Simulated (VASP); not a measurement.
MgW2Br4O4, 11 atoms in the cell. The typed cell holds 11 atoms: a = 3.827 Å, b = 8.593 Å, c = 7.613 Å, α = 90.00°, β = 90.04°, γ = 90.00°. 

| Quantity | Value |
| --- | --- |
| Program | VASP 6.6.1 |
| Task | single point |
| Functional | PBE |
| Potentials or basis | VASP PAW PBE potentials, release 64 (Mg_sv, W_sv, Br, O) |
| Cutoff | 840 eV |
| k mesh | 4 × 2 × 2 |
| Occupations | gaussian, width 0.1 eV |
| Spin | no spin polarisation |
| Dipole correction | no |
| Further INCAR settings | ALGO = Normal; EDIFF = 1e-06; NBANDS = 56 |

Potentials or basis: VASP PAW PBE potentials, release 64 (Mg_sv, W_sv, Br, O).

Run with:

```bash
$ cat potpaw_PBE.64/Mg_sv/POTCAR potpaw_PBE.64/W_sv/POTCAR potpaw_PBE.64/Br/POTCAR potpaw_PBE.64/O/POTCAR > POTCAR
$ mpirun -np 1 vasp_std > vasp.out
```

Hardware: 1 thread of Intel(R) Xeon(R) 6975P-C (Granite Rapids), with other jobs on the host.

**Question.** Estimate the wall time of this run.

**Answer.** Wall time 3.9 min on 1 thread of Intel(R) Xeon(R) 6975P-C (Granite Rapids), on a shared host, peak memory 0.7 GiB. Counts: scf iterations 17, k points 12.
